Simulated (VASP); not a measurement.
# Ti (P6_3/mmc) in VASP: single point with PBE

Aim: the single point of Ti with PBE.

Program: VASP 6.6.1. These are calculated values, not measurements. Logs are shortened: lines on timing, memory, paths and dates and some standing lists are left out, and cuts for length are marked.

### 1 The cell of the first run

It takes space group P6_3/mmc (No. 194, hexagonal). The conventional cell has a = 2.940 Å, b = 2.940 Å, c = 4.648 Å, α = 90.00°, β = 90.00°, γ = 120.00°. Ti (site symmetry -6m2) has 12 Ti at 2.88 to 2.94 Å within 3.8 Å.

### 2 Single point, PBE

Contents of INCAR:

```
PREC = Accurate ; ENCUT = 500
EDIFF = 1E-6 ; ISMEAR = -1
SIGMA = 0.05 ; LREAL = F
LASPH = T ; NELM = 120
ALGO = Normal ; ISIF = 2
LWAVE = F ; LCHARG = F
GGA = PE ; NBANDS = 19
GGA_COMPAT = F
```

Contents of KPOINTS:

```
Automatic mesh
0
Gamma
  17 17 9
```

Contents of POSCAR:

```
Ti
1.0
    2.9399472394      0.0000000000      0.0000000000
   -1.4699736197      2.5460689951      0.0000000000
    0.0000000000      0.0000000000      4.6478695182
Ti
2
Direct
    0.3333333333      0.6666666667      0.2500000000
    0.6666666667      0.3333333333      0.7500000000
```

Potentials or basis: VASP PAW PBE potentials, release 64 (Ti_sv).

Run with:

```bash
$ cat potpaw_PBE.64/Ti_sv/POTCAR > POTCAR
$ mpirun -np 1 vasp_std > vasp.out
```

OUTCAR:

```text
PREC = Accurate
   ENCUT = 500
   EDIFF = 1E-6
   ISMEAR = -1
   LREAL = F
   LASPH = T
   NELM = 120
   ISIF = 2
   GGA = PE

 ion  position               nearest neighbor table
   1  0.333  0.667  0.250-   2 2.88   2 2.88   2 2.88   2 2.88   2 2.88   2 2.88
   2  0.667  0.333  0.750-   1 2.88   1 2.88   1 2.88   1 2.88   1 2.88   1 2.88

  LATTYP: Found a hexagonal cell.
 ALAT       =     2.9399472394
 C/A-ratio  =     1.5809363705

  Lattice vectors:

 A1 = (   2.9399472394,   0.0000000000,   0.0000000000)
 A2 = (  -1.4699736197,   2.5460689951,   0.0000000000)
 A3 = (   0.0000000000,   0.0000000000,   4.6478695182)

Analysis of symmetry for initial positions (statically):
=====================================================================
 Subroutine PRICEL returns:
 Original cell was already a primitive cell.

 Routine SETGRP: Setting up the symmetry group for a
 hexagonal supercell.

 Subroutine GETGRP returns: Found 24 space group operations
 (whereof 12 operations were pure point group operations)
 out of a pool of 24 trial point group operations.

The static configuration has the point symmetry D_3d.
 The point group associated with its full space group is D_6h.

Analysis of symmetry for dynamics (positions and initial velocities):
=====================================================================
 Subroutine PRICEL returns:
 Original cell was already a primitive cell.

 Routine SETGRP: Setting up the symmetry group for a
 hexagonal supercell.

 Subroutine GETGRP returns: Found 24 space group operations
 (whereof 12 operations were pure point group operations)
 out of a pool of 24 trial point group operations.

The dynamic configuration has the point symmetry D_3d.
 The point group associated with its full space group is D_6h.

 Subroutine INISYM returns: Found 24 space group operations
 (whereof 12 operations are pure point group operations),
 and found     1 'primitive' translations

----------------------------------------------------------------------------------------

                                     Primitive cell

  volume of cell :      34.7907

  direct lattice vectors                    reciprocal lattice vectors
     2.939947239  0.000000000  0.000000000     0.340142159  0.196381167  0.000000000
    -1.469973620  2.546068995  0.000000000     0.000000000  0.392762334  0.000000000
     0.000000000  0.000000000  4.647869518     0.000000000  0.000000000  0.215152339

  length of vectors
     2.939947239  2.939947239  4.647869518     0.392762334  0.392762334  0.215152339

  position of ions in fractional coordinates (direct lattice)
     0.333333333  0.666666667  0.250000000
     0.666666667  0.333333333  0.750000000

  ion indices of the primitive-cell ions
   primitive index   ion index
                 1           1
                 2           2

----------------------------------------------------------------------------------------

 KPOINTS: Automatic mesh

Automatic generation of k-mesh.
 Grid dimensions read from file:
 generate k-points for:   17   17    9

 Generating k-lattice:

  Cartesian coordinates                     Fractional coordinates (reciprocal lattice)
     0.020008362  0.011551833  0.000000000     0.058823529 -0.000000000  0.000000000
     0.000000000  0.023103667  0.000000000     0.000000000  0.058823529  0.000000000
     0.000000000  0.000000000  0.023905815     0.000000000  0.000000000  0.111111111

  Length of vectors
     0.023103667  0.023103667  0.023905815

  Shift w.r.t. Gamma in fractional coordinates (k-lattice)
     0.000000000  0.000000000  0.000000000

 Subroutine IBZKPT returns following result:
 ===========================================

 Found    165 irreducible k-points:

 Following reciprocal coordinates:
            Coordinates               Weight
  0.000000  0.000000  0.000000      1.000000
  0.058824  0.000000  0.000000      6.000000
  0.117647  0.000000  0.000000      6.000000
  0.176471  0.000000  0.000000      6.000000
  0.235294  0.000000  0.000000      6.000000
  0.294118  0.000000  0.000000      6.000000
[... 16 lines left out ...]
  0.411765  0.117647  0.000000     12.000000
  0.176471  0.176471  0.000000      6.000000
 [... further k-points ...]
   k-points           NKPTS =    165   k-points in BZ     NKDIM =    165   number of bands    NBANDS=     19
   number of dos      NEDOS =    301   number of ions     NIONS =      2
   total plane-waves  NPLWV =  20736
   dimension x,y,z NGX =    24 NGY =   24 NGZ =   36
   dimension x,y,z NGXF=    48 NGYF=   48 NGZF=   72
   ions per type =               2
   NGX,Y,Z   is equivalent  to a cutoff of  13.57, 13.57, 12.88 a.u.
   NGXF,Y,Z  is equivalent  to a cutoff of  27.14, 27.14, 25.75 a.u.
 SYSTEM =  unknown system
   PREC   = accura    normal or accurate (medium, high low for compatibility)
   ISTART =      0    job   : 0-new  1-cont  2-samecut
   ICHARG =      2    charge: 1-file 2-atom 10-const
   ISPIN  =      1    spin polarized calculation?
   LNONCOLLINEAR =      F non collinear calculations
   LSORBIT =      F    spin-orbit coupling
   LASPH  =      T    aspherical Exc in radial PAW
   ENCUT  =  500.0 eV  36.75 Ry    6.06 a.u.   5.36  5.36  8.47*2*pi/ulx,y,z
   NELM   =    120;   NELMIN=  2; NELMDL= -5     # of ELM steps
   EDIFF  = 0.1E-05   stopping-criterion for ELM
   LREAL  =      F    real-space projection
   EDIFFG = 0.1E-04   stopping-criterion for IOM
   NSW    =      0    number of steps for IOM
   IBRION =     -1    ionic relax: 0-MD 1-quasi-New 2-CG
   NFREE  =      0    steps in history (QN), initial steepest desc. (CG)
   ISIF   =      2    stress and relaxation
   ISYM   =      2    0-nonsym 1-usesym 2-fastsym
   POTIM  = 0.5000    time-step for ionic-motion
   TEBEG  =    0.0;   TEEND  =   0.0 temperature during run
   PSTRESS=    0.0 pullay stress
   NELECT =      24.0000    total number of electrons
   NUPDOWN=      -1.0000    fix difference up-down
   EMIN   =  10.00;   EMAX   =-10.00  energy-range for DOS
   EFERMI =   0.00;   METHOD = LEGACY
   ISMEAR =    -1;   SIGMA  =   0.05  broadening in eV -4-tet -1-fermi 0-gaus
   EFERMI_NEDOS =   21; number of points for ismear=-14 and -15
   IALGO  =     38    algorithm
   IMIX   =      4    mixing-type and parameters
     AMIX     =   0.40;   BMIX     =  1.00
     AMIX_MAG =   1.60;   BMIX_MAG =  1.00
  volume/ion in A,a.u.               =      17.40       117.39
  Fermi-wavevector in a.u.,A,eV,Ry     =   1.446519  2.733524 28.469050  2.092416
  Thomas-Fermi vector in A             =   2.564578
   LORBIT       =      0    0 simple, 1 ext, 2 COOP (PROOUT), +10 PAW based schemes
   GGA     = PE    functional components
   LHFCALC =     F    Hartree Fock is set to
   AEXX    =    0.0000 exact exchange contribution
   IVDW    =     0    specifies the selected vdW correction
   LEPSILON=     F    determine dielectric tensor
   LRPA    =     F    only Hartree local field effects (RPA)
 non-spin polarized calculation
  energy-cutoff  :      500.00
  volume of cell :       34.79
 maximum number of plane-waves:       911
 NGX is ok and might be reduce to    24

 number of electron      24.0000002 magnetization

 Free energy of the ion-electron system (eV)
  ---------------------------------------------------
  ext. energy  EPLUGINS =         0.00000000
  ---------------------------------------------------
  free energy    TOTEN  =       -15.68034907 eV

  energy without entropy =      -15.66342446  energy(sigma->0) =      -15.67188676

 E-fermi :   8.3226     XC(G=0): -11.4901

 val. band max:        8.3189079895   @ k =   0.3529   0.1765   0.3333
 cond. band min:       8.3256084883   @ k =   0.2353   0.2353   0.4444
 fundamental gap:      0.0067004988
 Fermi energy:         8.3225735510

 k-point     1 :       0.0000    0.0000    0.0000
  band No.  band energies     occupation
      1     -48.5440      2.00000
      2     -48.4074      2.00000
      3     -25.1314      2.00000
      4     -24.4917      2.00000
      5     -24.4917      2.00000
      6     -24.4244      2.00000
[... 11 lines left out ...]
     18       9.9311      0.00000
     19      11.4639      0.00000

 k-point     2 :       0.0588    0.0000    0.0000
  band No.  band energies     occupation
      1     -48.5406      2.00000
      2     -48.4060      2.00000
      3     -25.1239      2.00000
      4     -24.5071      2.00000
      5     -24.4969      2.00000
      6     -24.4277      2.00000
[... 11 lines left out ...]
     18       9.8761      0.00000
     19      11.4938      0.00000

 k-point     3 :       0.1176    0.0000    0.0000
  band No.  band energies     occupation
      1     -48.5308      2.00000
      2     -48.4023      2.00000
      3     -25.1016      2.00000
      4     -24.5516      2.00000
      5     -24.5116      2.00000
      6     -24.4525      2.00000
[... 11 lines left out ...]
     18       9.8293      0.00000
     19      11.5676      0.00000

 k-point     4 :       0.1765    0.0000    0.0000
  band No.  band energies     occupation
      1     -48.5156      2.00000
      2     -48.3970      2.00000
      3     -25.0664      2.00000
      4     -24.6194      2.00000
      5     -24.5332      2.00000
      6     -24.5206      2.00000
[... 11 lines left out ...]
     18      10.1097      0.00000
     19      11.6554      0.00000

 k-point     5 :       0.2353    0.0000    0.0000
  band No.  band energies     occupation
      1     -48.4967      2.00000
      2     -48.3912      2.00000
      3     -25.0207      2.00000
      4     -24.7018      2.00000
      5     -24.6006      2.00000
      6     -24.5585      2.00000
[... 11 lines left out ...]
     18      10.4681      0.00000
     19      11.7358      0.00000

 k-point     6 :       0.2941    0.0000    0.0000
  band No.  band energies     occupation
      1     -48.4761      2.00000
      2     -48.3862      2.00000
      3     -24.9681      2.00000
      4     -24.7876      2.00000
      5     -24.6812      2.00000
      6     -24.5840      2.00000
[... 11 lines left out ...]
     18      10.8693      0.00000
     19      11.7992      0.00000

 k-point     7 :       0.3529    0.0000    0.0000
  band No.  band energies     occupation
      1     -48.4560      2.00000
      2     -48.3830      2.00000
      3     -24.9134      2.00000
      4     -24.8651      2.00000
      5     -24.7519      2.00000
      6     -24.6064      2.00000
[... 11 lines left out ...]
     18      11.2706      0.00000
     19      11.8439      0.00000

 k-point     8 :       0.4118    0.0000    0.0000
  band No.  band energies     occupation
      1     -48.4392      2.00000
      2     -48.3824      2.00000
      3     -24.9235      2.00000
      4     -24.8639      2.00000
      5     -24.8042      2.00000
      6     -24.6230      2.00000
[... 256 lines left out ...]
 k-point    20 :       0.2353    0.1176    0.0000
  band No.  band energies     occupation
      1     -48.4694      2.00000
      2     -48.3849      2.00000
      3     -24.9507      2.00000
      4     -24.7821      2.00000
      5     -24.7187      2.00000
      6     -24.5841      2.00000
[... 11 lines left out ...]
     18      11.2539      0.00000
     19      11.7399      0.00000

 k-point    21 :       0.2941    0.1176    0.0000
  band No.  band energies     occupation
      1     -48.4502      2.00000
      2     -48.3825      2.00000
      3     -24.8972      2.00000
      4     -24.8540      2.00000
      5     -24.7645      2.00000
      6     -24.6209      2.00000
[... 11 lines left out ...]
     18      11.7552      0.00000
     19      11.7677      0.00000

 k-point    22 :       0.3529    0.1176    0.0000
  band No.  band energies     occupation
      1     -48.4340      2.00000
      2     -48.3824      2.00000
      3     -24.9080      2.00000
      4     -24.8477      2.00000
      5     -24.7983      2.00000
      6     -24.6487      2.00000
[... 11 lines left out ...]
     18      11.7849      0.00000
     19      12.2676      0.00000

 k-point    23 :       0.4118    0.1176    0.0000
  band No.  band energies     occupation
      1     -48.4239      2.00000
      2     -48.3837      2.00000
      3     -24.9369      2.00000
      4     -24.8164      2.00000
      5     -24.8144      2.00000
      6     -24.6636      2.00000
[... 11 lines left out ...]
     18      11.7929      0.00000
     19      12.7598      0.00000

 k-point    24 :       0.1765    0.1765    0.0000
  band No.  band energies     occupation
      1     -48.4713      2.00000
      2     -48.3852      2.00000
      3     -24.9556      2.00000
      4     -24.7441      2.00000
      5     -24.7407      2.00000
      6     -24.5724      2.00000
[... 11 lines left out ...]
     18      11.2556      0.00000
     19      11.7091      0.00000

 [... further k-points ...]
[... 5 lines left out ...]
  --------------------------------------------------------------------------------------
  -------------------------------------------------------------------------------------
  Total       -0.0661651     -0.0661651     -0.0628929     -0.0000000      0.0000000     -0.0000000
  in kB       -3.0470234     -3.0470234     -2.8963318     -0.0000000      0.0000000     -0.0000000
  external PRESSURE =      -2.9967929 kB  Pullay stress =       0.0000000 kB

 VOLUME and BASIS-vectors are now :
 -----------------------------------------------------------------------------
  energy-cutoff  :      500.00
  volume of cell :       34.79
      direct lattice vectors                 reciprocal lattice vectors
     2.939947239  0.000000000  0.000000000     0.340142159  0.196381167  0.000000000
    -1.469973620  2.546068995  0.000000000     0.000000000  0.392762334  0.000000000
     0.000000000  0.000000000  4.647869518     0.000000000  0.000000000  0.215152339

 POSITION                                       TOTAL-FORCE (eV/Angst)
 -----------------------------------------------------------------------------------
     -0.00000      1.69738      1.16197         0.000000     -0.000000      0.000000
      1.46997      0.84869      3.48590        -0.000000      0.000000      0.000000
 -----------------------------------------------------------------------------------
    total drift:                               -0.000000      0.000000     -0.000000

  FREE ENERGIE OF THE ION-ELECTRON SYSTEM (eV)
  ---------------------------------------------------
  free  energy   TOTEN  =       -15.6803490663 eV

  energy  without entropy=      -15.6634244583  energy(sigma->0) =      -15.67188676
```

Run time: 96 s. Hardware: 1 thread of Intel Xeon 8481C, shared host; peak memory 0.21 GiB.

What came out:

```yaml
Free_energy: -15.6803 eV
Pressure: -0.3 GPa
Band_gap_on_the_k_mesh: zero (bands 12 and 13 overlap by 1.07 eV)
```

Levels at points of the mesh, in eV from the Fermi level:
```csv
k point,band 10,band 11,band 12,band 13,band 14,band 15
"(0.00, 0.00, 0.00)",-2.69,0.77,0.77,0.78,0.89,1.27
```
